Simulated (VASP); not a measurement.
# TaN (Cm) in VASP: single point with PBEsol

Aim: the single point of TaN with PBEsol.

All numbers are computed with VASP 6.6.1; they aren't measurements. Logs are shortened: lines on timing, memory, paths and dates and some standing lists are left out, and cuts for length are marked.

## (1) The cell of the first run

The structure is monoclinic, space group Cm (No. 8). Conventional cell: a = 5.359 Å, b = 3.094 Å, c = 3.094 Å, α = 90.00°, β = 125.26°, γ = 90.00°. Ta (site symmetry m) has 3 N at 1.62 to 2.08 Å within 2.2 Å. N (site symmetry m) has 3 Ta at 1.62 to 2.08 Å within 2.2 Å.

## (2) Single point, PBEsol (atom 2 (N) moved by (-0.300, -0.600) A along [1 1 0] and z)

The input, INCAR:

```
  PREC = Accurate
  ENCUT = 520
  EDIFF = 1E-6
  ISMEAR = 0
  SIGMA = 0.15
  LREAL = F
  LASPH = T
  NELM = 60
  ALGO = Normal
  ISIF = 2
  LWAVE = F
  LCHARG = F
  GGA = PS
  NBANDS = 15
```

The input, KPOINTS:

```
regular mesh
0
Gamma
  24 24 24
```

The input, POSCAR:

```
TaN
1.0
    0.0000000000      2.1878447036      2.1878447036
    2.1878447036      0.0000000000      2.1878447036
    2.1878447036      2.1878447036      0.0000000000
Ta N
1 1
Direct
    0.5000000000      0.5000000000      0.5000000000
   -0.1371212497     -0.1371212497      0.0401618842
```

Potentials or basis: VASP PAW PBE potentials, release 64 (Ta_pv, N).

Run with:

```bash
cat potpaw_PBE.64/Ta_pv/POTCAR potpaw_PBE.64/N/POTCAR > POTCAR
mpirun -np 1 vasp_std > vasp.out
```

OUTCAR:

```text
PREC = Accurate
   ENCUT = 520
   EDIFF = 1E-6
   ISMEAR = 0
   LREAL = F
   LASPH = T
   NELM = 60
   ISIF = 2
   GGA = PS

 ion  position               nearest neighbor table
   1  0.500  0.500  0.500-   2 1.62   2 2.08   2 2.08   2 2.48   2 2.48
   2  0.863  0.863  0.040-   1 1.62   1 2.08   1 2.08   1 2.48   1 2.48

  LATTYP: Found a face centered cubic cell.
 ALAT       =     4.3756894072

  Lattice vectors:

 A1 = (   0.0000000000,   2.1878447036,   2.1878447036)
 A2 = (   2.1878447036,   0.0000000000,   2.1878447036)
 A3 = (   2.1878447036,   2.1878447036,   0.0000000000)

Analysis of symmetry for initial positions (statically):
=====================================================================
 Subroutine PRICEL returns:
 Original cell was already a primitive cell.

 Routine SETGRP: Setting up the symmetry group for a
 face centered cubic supercell.

 Subroutine GETGRP returns: Found  2 space group operations
 (whereof  2 operations were pure point group operations)
 out of a pool of 48 trial point group operations.

The static configuration has the point symmetry C_1h.

Analysis of symmetry for dynamics (positions and initial velocities):
=====================================================================
 Subroutine PRICEL returns:
 Original cell was already a primitive cell.

 Routine SETGRP: Setting up the symmetry group for a
 face centered cubic supercell.

 Subroutine GETGRP returns: Found  2 space group operations
 (whereof  2 operations were pure point group operations)
 out of a pool of 48 trial point group operations.

The dynamic configuration has the point symmetry C_1h.

 Subroutine INISYM returns: Found  2 space group operations
 (whereof  2 operations are pure point group operations),
 and found     1 'primitive' translations

----------------------------------------------------------------------------------------

                                     Primitive cell

  volume of cell :      20.9450

  direct lattice vectors                    reciprocal lattice vectors
     0.000000000  2.187844704  2.187844704    -0.228535416  0.228535416  0.228535416
     2.187844704  0.000000000  2.187844704     0.228535416 -0.228535416  0.228535416
     2.187844704  2.187844704  0.000000000     0.228535416  0.228535416 -0.228535416

  length of vectors
     3.094079652  3.094079652  3.094079652     0.395834952  0.395834952  0.395834952

  position of ions in fractional coordinates (direct lattice)
     0.500000000  0.500000000  0.500000000
     0.862878750  0.862878750  0.040161884

  ion indices of the primitive-cell ions
   primitive index   ion index
                 1           1
                 2           2

----------------------------------------------------------------------------------------

 KPOINTS: regular mesh

Automatic generation of k-mesh.
 Grid dimensions read from file:
 generate k-points for:   24   24   24

 Generating k-lattice:

  Cartesian coordinates                     Fractional coordinates (reciprocal lattice)
    -0.009522309  0.009522309  0.009522309     0.041666667  0.000000000  0.000000000
     0.009522309 -0.009522309  0.009522309     0.000000000  0.041666667  0.000000000
     0.009522309  0.009522309 -0.009522309     0.000000000  0.000000000  0.041666667

  Length of vectors
     0.016493123  0.016493123  0.016493123

  Shift w.r.t. Gamma in fractional coordinates (k-lattice)
     0.000000000  0.000000000  0.000000000

 Subroutine IBZKPT returns following result:
 ===========================================

 Found   3614 irreducible k-points:

 Following reciprocal coordinates:
            Coordinates               Weight
  0.000000  0.000000  0.000000      1.000000
  0.041667  0.000000  0.000000      4.000000
  0.000000  0.000000  0.041667      2.000000
  0.041667  0.041667  0.041667      2.000000
  0.083333  0.000000  0.000000      4.000000
  0.000000  0.000000  0.083333      2.000000
[... 16 lines left out ...]
  0.333333  0.000000  0.000000      4.000000
  0.000000  0.000000  0.333333      2.000000
 [... further k-points ...]
   k-points           NKPTS =   3614   k-points in BZ     NKDIM =   3614   number of bands    NBANDS=     15
   number of dos      NEDOS =    301   number of ions     NIONS =      2
   total plane-waves  NPLWV =  13824
   dimension x,y,z NGX =    24 NGY =   24 NGZ =   24
   dimension x,y,z NGXF=    48 NGYF=   48 NGZF=   48
   ions per type =               1   1
   NGX,Y,Z   is equivalent  to a cutoff of  12.90, 12.90, 12.90 a.u.
   NGXF,Y,Z  is equivalent  to a cutoff of  25.79, 25.79, 25.79 a.u.
 SYSTEM =  unknown system
   PREC   = accura    normal or accurate (medium, high low for compatibility)
   ISTART =      0    job   : 0-new  1-cont  2-samecut
   ICHARG =      2    charge: 1-file 2-atom 10-const
   ISPIN  =      1    spin polarized calculation?
   LNONCOLLINEAR =      F non collinear calculations
   LSORBIT =      F    spin-orbit coupling
   LASPH  =      T    aspherical Exc in radial PAW
   ENCUT  =  520.0 eV  38.22 Ry    6.18 a.u.   5.75  5.75  5.75*2*pi/ulx,y,z
   NELM   =     60;   NELMIN=  2; NELMDL= -5     # of ELM steps
   EDIFF  = 0.1E-05   stopping-criterion for ELM
   LREAL  =      F    real-space projection
   EDIFFG = 0.1E-04   stopping-criterion for IOM
   NSW    =      0    number of steps for IOM
   IBRION =     -1    ionic relax: 0-MD 1-quasi-New 2-CG
   NFREE  =      0    steps in history (QN), initial steepest desc. (CG)
   ISIF   =      2    stress and relaxation
   ISYM   =      2    0-nonsym 1-usesym 2-fastsym
   POTIM  = 0.5000    time-step for ionic-motion
   TEBEG  =    0.0;   TEEND  =   0.0 temperature during run
   PSTRESS=    0.0 pullay stress
   NELECT =      16.0000    total number of electrons
   NUPDOWN=      -1.0000    fix difference up-down
   EMIN   =  10.00;   EMAX   =-10.00  energy-range for DOS
   EFERMI =   0.00;   METHOD = LEGACY
   ISMEAR =     0;   SIGMA  =   0.15  broadening in eV -4-tet -1-fermi 0-gaus
   EFERMI_NEDOS =   21; number of points for ismear=-14 and -15
   IALGO  =     38    algorithm
   IMIX   =      4    mixing-type and parameters
     AMIX     =   0.40;   BMIX     =  1.00
     AMIX_MAG =   1.60;   BMIX_MAG =  1.00
  volume/ion in A,a.u.               =      10.47        70.67
  Fermi-wavevector in a.u.,A,eV,Ry     =   1.496540  2.828051 30.472044  2.239632
  Thomas-Fermi vector in A             =   2.608543
   LORBIT       =      0    0 simple, 1 ext, 2 COOP (PROOUT), +10 PAW based schemes
   GGA     = PS    functional components
   LHFCALC =     F    Hartree Fock is set to
   AEXX    =    0.0000 exact exchange contribution
   IVDW    =     0    specifies the selected vdW correction
   LEPSILON=     F    determine dielectric tensor
   LRPA    =     F    only Hartree local field effects (RPA)
 non-spin polarized calculation
 Gauss-broadening in eV      SIGMA  =   0.15
  energy-cutoff  :      520.00
  volume of cell :       20.94
 maximum number of plane-waves:       588
   NGX = 11   NGY = 11   NGZ = 11

 number of electron      16.0000001 magnetization

 Free energy of the ion-electron system (eV)
  ---------------------------------------------------
  ext. energy  EPLUGINS =         0.00000000
  ---------------------------------------------------
  free energy    TOTEN  =       -19.72562376 eV

  energy without entropy =      -19.71588445  energy(sigma->0) =      -19.72075411

 E-fermi :   9.2373     XC(G=0): -13.4933

 val. band max:        9.2368155715   @ k =  -0.2083   0.1667   0.0417
 cond. band min:       9.2374446844   @ k =   0.4167   0.0000  -0.4583
 fundamental gap:      0.0006291129
 Fermi energy:         9.2373225201

 k-point     1 :       0.0000    0.0000    0.0000
  band No.  band energies     occupation
      1     -26.6136      2.00000
      2     -25.6236      2.00000
      3     -25.5814      2.00000
      4      -9.3702      2.00000
      5       1.7044      2.00000
      6       2.1175      2.00000
      7       2.6953      2.00000
      8       7.6734      2.00000
      9       9.4471      0.04794
     10       9.7872      0.00000
     11      12.2903      0.00000
     12      13.3778      0.00000
     13      16.2598      0.00000
     14      18.4437      0.00000
     15      22.6631      0.00000

 k-point     2 :       0.0417    0.0000    0.0000
  band No.  band energies     occupation
      1     -26.6223      2.00000
      2     -25.6368      2.00000
      3     -25.5831      2.00000
      4      -9.3259      2.00000
      5       1.6220      2.00000
      6       2.1780      2.00000
      7       2.6839      2.00000
      8       7.6591      2.00000
      9       9.3415      0.32577
     10       9.8480      0.00000
     11      12.3013      0.00000
     12      13.4747      0.00000
     13      16.3937      0.00000
     14      18.5787      0.00000
     15      22.6629      0.00000

 k-point     3 :       0.0000    0.0000    0.0417
  band No.  band energies     occupation
      1     -26.6268      2.00000
      2     -25.6264      2.00000
      3     -25.5910      2.00000
      4      -9.3184      2.00000
      5       1.7309      2.00000
      6       2.0507      2.00000
      7       2.7133      2.00000
      8       7.6574      2.00000
      9       9.3585      0.25340
     10       9.8161      0.00000
     11      12.2658      0.00000
     12      13.5165      0.00000
     13      16.3630      0.00000
     14      18.5807      0.00000
     15      22.6628      0.00000
[... 343 lines left out ...]
 k-point    23 :       0.3333    0.0000    0.0000
  band No.  band energies     occupation
      1     -27.0936      2.00000
      2     -26.0260      2.00000
      3     -25.6729      2.00000
      4      -7.4135      2.00000
      5      -0.2391      2.00000
      6       2.0544      2.00000
      7       3.0922      2.00000
      8       7.3868      2.00000
      9       9.5036      0.01204
     10      10.8860      0.00000
     11      13.9693      0.00000
     12      16.3872      0.00000
     13      18.2581      0.00000
     14      21.5401      0.00000
     15      22.6736      0.00000

 k-point    24 :       0.0000    0.0000    0.3333
  band No.  band energies     occupation
      1     -27.2598      2.00000
      2     -25.8670      2.00000
      3     -25.7459      2.00000
      4      -6.9986      2.00000
      5      -0.2226      2.00000
      6       2.4909      2.00000
      7       3.3110      2.00000
      8       7.3395      2.00000
      9       9.0906      1.83354
     10      10.8164      0.00000
     11      12.9165      0.00000
     12      15.1207      0.00000
     13      18.2205      0.00000
     14      22.1421      0.00000
     15      22.6918      0.00000

 [... further k-points ...]

------------------------ aborting loop because EDIFF is reached ----------------------------------------

  FORCE on cell =-STRESS in cart. coord.  units (eV):
  Direction    XX          YY          ZZ          XY          YZ          ZX
  --------------------------------------------------------------------------------------
  -------------------------------------------------------------------------------------
  Total        3.2342726      3.2342726     28.7290443     -0.1666455     -3.8762926     -3.8762910
  in kB      247.4045821    247.4045821   2197.6184365    -12.7474910   -296.5156787   -296.5155592
  external PRESSURE =     897.4758669 kB  Pullay stress =       0.0000000 kB

 VOLUME and BASIS-vectors are now :
 -----------------------------------------------------------------------------
  energy-cutoff  :      520.00
  volume of cell :       20.94
      direct lattice vectors                 reciprocal lattice vectors
     0.000000000  2.187844704  2.187844704    -0.228535416  0.228535416  0.228535416
     2.187844704  0.000000000  2.187844704     0.228535416 -0.228535416  0.228535416
     2.187844704  2.187844704  0.000000000     0.228535416  0.228535416 -0.228535416

 POSITION                                       TOTAL-FORCE (eV/Angst)
 -----------------------------------------------------------------------------------
      2.18784      2.18784      2.18784         0.219436      0.219436    -16.529681
      1.97571      1.97571      3.77569        -0.219436     -0.219436     16.529681
 -----------------------------------------------------------------------------------
    total drift:                                0.000038      0.000038      0.001248

  FREE ENERGIE OF THE ION-ELECTRON SYSTEM (eV)
  ---------------------------------------------------
  free  energy   TOTEN  =       -19.7256237634 eV

  energy  without entropy=      -19.7158844476  energy(sigma->0) =      -19.72075411
```

Run time: 7.7 min. Hardware: 1 thread of Intel Xeon Platinum 8259CL at 2.50GHz (Skylake/Cascade Lake), shared host; peak memory 1.2 GiB.

What came out:

```
Free energy            : -19.7256 eV
Pressure               : 89.7 GPa
Largest force          : 16.533 eV/Å
Band gap on the k mesh : zero (bands 8 and 9 overlap by 3.50 eV)
```

Forces in eV/Å, atoms in the order of the input:
```
Ta    0.219   0.219 -16.530
N    -0.219  -0.219  16.530
```

Stress tensor (GPa, compression positive):
```
 24.74  -1.27 -29.65
 -1.27  24.74 -29.65
-29.65 -29.65 219.76
```

Caveat: the cell differs from its parent crystal (atom 2 (N) moved by (-0.300, -0.600) A along [1 1 0] and z); the stress differs along the axes, from 25 to 220 GPa; the PAW data sets were made with another functional, which shifts forces and pressure a little; spin-orbit coupling is left out, which moves the levels of the heavy elements.
